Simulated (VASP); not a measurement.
# N (P1) in VASP: single point with BLYP

Aim: the single point of N with BLYP.

Everything below comes from runs of VASP 6.6.1. Logs are shortened: lines on timing, memory, paths and dates and some standing lists are left out, and cuts for length are marked.

## (1) The cell of the first run

The typed cell holds 8 atoms: a = 5.711 Å, b = 5.738 Å, c = 5.730 Å, α = 89.68°, β = 90.12°, γ = 89.85°.

## (2) Single point, BLYP

Contents of INCAR:

```
PREC     = Accurate       # precision mode
ENCUT    = 520            # plane-wave cutoff, eV
EDIFF    = 1E-6           # SCF threshold, eV
ISMEAR   = -1             # smearing method
SIGMA    = 0.1            # smearing width, eV
LREAL    = False          # projectors in reciprocal space
LASPH    = True           # aspherical terms in the spheres
NELM     = 100            # most SCF steps
ALGO     = Normal         # electronic algorithm
ISIF     = 2              # what is computed and relaxed
LWAVE    = False          # write WAVECAR
LCHARG   = False          # write CHGCAR
GGA      = B5             # functional
ALDAX    = 1.0          
AGGAX    = 1.0          
AGGAC    = 1.0          
ALDAC    = 0.0          
NBANDS   = 30             # bands
```

Contents of KPOINTS:

```
Automatic mesh
0
Gamma
  3 3 3
  0 0.5 0
```

Contents of POSCAR:

```
N
1.0
    5.7114878300      0.0076391900     -0.0062325800
    0.0076391900      5.7379757900      0.0158450100
   -0.0062325800      0.0158450100      5.7301785100
N
8
Direct
    0.0621475600      0.0565899300      0.0674887900
    0.4373536300      0.9295196800      0.5621663800
    0.5661765100      0.4588206000      0.9447231500
    0.9434662400      0.5638042800      0.4402977300
    0.9425200900      0.9576715000      0.9476836100
    0.5519179800      0.0556712600      0.4248190500
    0.4235522300      0.5376457300      0.0658442900
    0.0658634700      0.4600920700      0.5552512000
```

Potentials or basis: VASP PAW PBE potentials, release 64 (N).

Command:

```bash
$ cat potpaw_PBE.64/N/POTCAR > POTCAR
$ mpirun -np 1 vasp_std > vasp.out
```

OUTCAR:

```text
PREC = Accurate
   ENCUT = 520
   EDIFF = 1E-6
   ISMEAR = -1
   LREAL = False
   LASPH = True
   NELM = 100
   ISIF = 2
   GGA = B5

 ion  position               nearest neighbor table
   1  0.062  0.057  0.067-   5 1.12
   2  0.437  0.930  0.562-   6 1.25
   3  0.566  0.459  0.945-   7 1.16
   4  0.943  0.564  0.440-   8 1.13
   5  0.943  0.958  0.948-   1 1.12
   6  0.552  0.056  0.425-   2 1.25
   7  0.424  0.538  0.066-   3 1.16
   8  0.066  0.460  0.555-   4 1.13

  LATTYP: Found a triclinic cell.
 ALAT       =     8.1068241481
 B/A-ratio  =     0.7045294477
 C/A-ratio  =     1.0030586261
 COS(alpha) =     0.0003482886
 COS(beta)  =     0.5024530735
 COS(gamma) =     0.7064163141

  Lattice vectors:

 A1 = (  -5.7191270200,  -5.7456149800,  -0.0096124300)
 A2 = (  -5.7114878300,  -0.0076391900,   0.0062325800)
 A3 = (  -0.0014066100,  -5.7538208000,  -5.7460235200)

Analysis of symmetry for initial positions (statically):
=====================================================================
 Subroutine PRICEL returns:
 Original cell was already a primitive cell.

 Routine SETGRP: Setting up the symmetry group for a
 triclinic supercell.

 Subroutine GETGRP returns: Found  1 space group operations
 (whereof  1 operations were pure point group operations)
 out of a pool of  2 trial point group operations.

The static configuration has the point symmetry C_1 .

Analysis of symmetry for dynamics (positions and initial velocities):
=====================================================================
 Subroutine PRICEL returns:
 Original cell was already a primitive cell.

 Routine SETGRP: Setting up the symmetry group for a
 triclinic supercell.

 Subroutine GETGRP returns: Found  1 space group operations
 (whereof  1 operations were pure point group operations)
 out of a pool of  2 trial point group operations.

The dynamic configuration has the point symmetry C_1 .

 Subroutine INISYM returns: Found  1 space group operations
 (whereof  1 operations are pure point group operations),
 and found     1 'primitive' translations

----------------------------------------------------------------------------------------

                                     Primitive cell

[... 92 lines left out ...]
   LREAL  =      F    real-space projection
   EDIFFG = 0.1E-04   stopping-criterion for IOM
   NSW    =      0    number of steps for IOM
   IBRION =     -1    ionic relax: 0-MD 1-quasi-New 2-CG
   NFREE  =      0    steps in history (QN), initial steepest desc. (CG)
   ISIF   =      2    stress and relaxation
   ISYM   =      2    0-nonsym 1-usesym 2-fastsym
   POTIM  = 0.5000    time-step for ionic-motion
   TEBEG  =    0.0;   TEEND  =   0.0 temperature during run
   PSTRESS=    0.0 pullay stress
   NELECT =      40.0000    total number of electrons
   NUPDOWN=      -1.0000    fix difference up-down
   EMIN   =  10.00;   EMAX   =-10.00  energy-range for DOS
   EFERMI =   0.00;   METHOD = LEGACY
   ISMEAR =    -1;   SIGMA  =   0.10  broadening in eV -4-tet -1-fermi 0-gaus
   EFERMI_NEDOS =   21; number of points for ismear=-14 and -15
   IALGO  =     38    algorithm
   IMIX   =      4    mixing-type and parameters
     AMIX     =   0.40;   BMIX     =  1.00
     AMIX_MAG =   1.60;   BMIX_MAG =  1.00
  volume/ion in A,a.u.               =      23.47       158.41
  Fermi-wavevector in a.u.,A,eV,Ry     =   0.977697  1.847580 13.005695  0.955892
  Thomas-Fermi vector in A             =   2.108415
   LORBIT       =      0    0 simple, 1 ext, 2 COOP (PROOUT), +10 PAW based schemes
   GGA     = B5    functional components
   LHFCALC =     F    Hartree Fock is set to
   AEXX    =    0.0000 exact exchange contribution
   IVDW    =     0    specifies the selected vdW correction
   LEPSILON=     F    determine dielectric tensor
   LRPA    =     F    only Hartree local field effects (RPA)
 non-spin polarized calculation
  energy-cutoff  :      520.00
  volume of cell :      187.79
 maximum number of plane-waves:      5065
 NGX is ok and might be reduce to    42

 number of electron      39.9999997 magnetization

 Free energy of the ion-electron system (eV)
  ---------------------------------------------------
  ext. energy  EPLUGINS =         0.00000000
  ---------------------------------------------------
  free energy    TOTEN  =       -63.03044379 eV

  energy without entropy =      -63.03044379  energy(sigma->0) =      -63.03044379

 E-fermi :  -4.0319     XC(G=0):  -6.2148

 val. band max:       -6.4815671793   @ k =  -0.0000  -0.1667   0.3333
 cond. band min:      -0.1968308950   @ k =   0.0000   0.1667  -0.0000
 fundamental gap:      6.2847362843
 Fermi energy:        -4.0318797572

 k-point     1 :       0.0000    0.1667   -0.0000
  band No.  band energies     occupation
      1     -24.3994      2.00000
      2     -24.3390      2.00000
      3     -23.7630      2.00000
      4     -22.4648      2.00000
      5     -10.9628      2.00000
      6     -10.3564      2.00000
[... 451 lines left out ...]
     29       4.9744      0.00000
     30       5.9967      0.00000

------------------------ aborting loop because EDIFF is reached ----------------------------------------

  FORCE on cell =-STRESS in cart. coord.  units (eV):
  Direction    XX          YY          ZZ          XY          YZ          ZX
  --------------------------------------------------------------------------------------
  -------------------------------------------------------------------------------------
  Total       -9.0401634     -6.8822973     -9.7929213     -2.4806309      3.8757805      6.5028293
  in kB      -77.1285833    -58.7181689    -83.5509391    -21.1641692     33.0672624     55.4806358
  external PRESSURE =     -73.1325638 kB  Pullay stress =       0.0000000 kB

 VOLUME and BASIS-vectors are now :
 -----------------------------------------------------------------------------
  energy-cutoff  :      520.00
  volume of cell :      187.79
      direct lattice vectors                 reciprocal lattice vectors
     5.711487830  0.007639190 -0.006232580     0.175086248 -0.000233627  0.000191083
     0.007639190  5.737975790  0.015845010    -0.000233627  0.174279129 -0.000482168
    -0.006232580  0.015845010  5.730178510     0.000191083 -0.000482168  0.174516174

 POSITION                                       TOTAL-FORCE (eV/Angst)
 -----------------------------------------------------------------------------------
      0.35497      0.32626      0.38723        -1.264634     -1.046367     -1.272275
      2.50154      5.34581      3.23332         6.505908      7.172016     -7.770231
      3.23133      2.65200      5.41717        -4.582849      2.549238      3.915684
      5.39016      3.24928      2.52604         1.409317     -1.212360      1.339548
      5.38460      5.51731      5.43970         1.250680      1.044447      1.249288
      3.15005      0.33039      2.43173        -6.488213     -7.153329      7.797216
      2.42281      3.08928      0.38318         4.602993     -2.543025     -3.936669
      0.37623      2.64930      3.18857        -1.433201      1.189381     -1.322561
 -----------------------------------------------------------------------------------
    total drift:                               -0.000037     -0.001023     -0.000931

  FREE ENERGIE OF THE ION-ELECTRON SYSTEM (eV)
  ---------------------------------------------------
  free  energy   TOTEN  =       -63.0304437879 eV

  energy  without entropy=      -63.0304437878  energy(sigma->0) =      -63.03044379
```

OSZICAR:

```text
N       E                     dE             d eps       ncg     rms          rms(c)
DAV:   1     0.245083761715E+03    0.24508E+03   -0.17697E+04   840   0.111E+03
DAV:   2    -0.405071998164E+02   -0.28559E+03   -0.27806E+03  1146   0.262E+02
DAV:   3    -0.650771004668E+02   -0.24570E+02   -0.24322E+02   972   0.828E+01
DAV:   4    -0.654101320875E+02   -0.33303E+00   -0.33241E+00  1034   0.116E+01
DAV:   5    -0.654140229177E+02   -0.38908E-02   -0.38902E-02  1032   0.111E+00    0.141E+01
DAV:   6    -0.634765162597E+02    0.19375E+01   -0.27767E+00   960   0.836E+00    0.797E+00
DAV:   7    -0.630428339868E+02    0.43368E+00   -0.17096E+00  1054   0.680E+00    0.218E+00
DAV:   8    -0.630309771740E+02    0.11857E-01   -0.14688E-01   936   0.223E+00    0.282E-01
DAV:   9    -0.630302959129E+02    0.68126E-03   -0.47649E-03  1008   0.403E-01    0.126E-01
DAV:  10    -0.630304307106E+02   -0.13480E-03   -0.24924E-04   992   0.111E-01    0.546E-02
DAV:  11    -0.630304442768E+02   -0.13566E-04   -0.10007E-04   984   0.638E-02    0.158E-02
DAV:  12    -0.630304437879E+02    0.48884E-06   -0.87796E-06   996   0.210E-02
   1 F= -.63030444E+02 E0= -.63030444E+02  d E =-.183389E-09
```

stdout:

```text
POSCAR found type information on POSCAR N
 POSCAR found :  1 types and       8 ions
 scaLAPACK will be used
 -----------------------------------------------------------------------------
|                                                                             |
|                                                                             |
|     You enforced a specific xc type in the INCAR file but a different       |
|     I HOPE YOU KNOW WHAT YOU ARE DOING!                                     |
|                                                                             |
 -----------------------------------------------------------------------------

 LDA part: xc-table for (Slater(with rela. corr.)+VWN5), standard interpolation
 POSCAR, INCAR and KPOINTS ok, starting setup
 FFT: planning ... GRIDC
 FFT: planning ... GRID_SOFT
 FFT: planning ... GRID
 WAVECAR not read
 entering main loop
```

Wall time 1.8 min (1 thread of Oxide Virtual Turin-like, shared host); peak memory 0.26 GiB.

Results:

```
Free energy            : -63.0304 eV
Pressure               : -7.3 GPa
Largest force          : 12.415 eV/Å
Band gap on the k mesh : 6.28 eV (least direct gap 6.30 eV)
```

Forces in eV/Å, atoms in the order of the input:
```
N   -1.265 -1.046 -1.272
N    6.506  7.172 -7.770
N   -4.583  2.549  3.916
N    1.409 -1.212  1.340
N    1.251  1.044  1.249
N   -6.488 -7.153  7.797
N    4.603 -2.543 -3.937
N   -1.433  1.189 -1.323
```

Stress tensor (GPa, compression positive):
```
-7.71 -2.12  5.55
-2.12 -5.87  3.31
 5.55  3.31 -8.36
```

Levels at points of the mesh, in eV from the valence-band top:
```tsv
k point	band 16	band 17	band 18	band 19	band 20	band 21	band 22	band 23	band 24	band 25
(0.00, 0.50, 0.00)	-0.47	-0.26	-0.17	-0.01	0.00	6.34	6.43	7.07	7.33	7.72
```

Caveat: the standard files for N, O and F lose accuracy on very short bonds; the cell stands under tension; this functional lacks dispersion, which holds the molecules together, so the pressure and a relaxed volume are unreliable; the PAW data sets were made with another functional, which shifts forces and pressure a little; a shifted mesh leaves out Γ, where band edges can lie. A k mesh can miss the band edges.
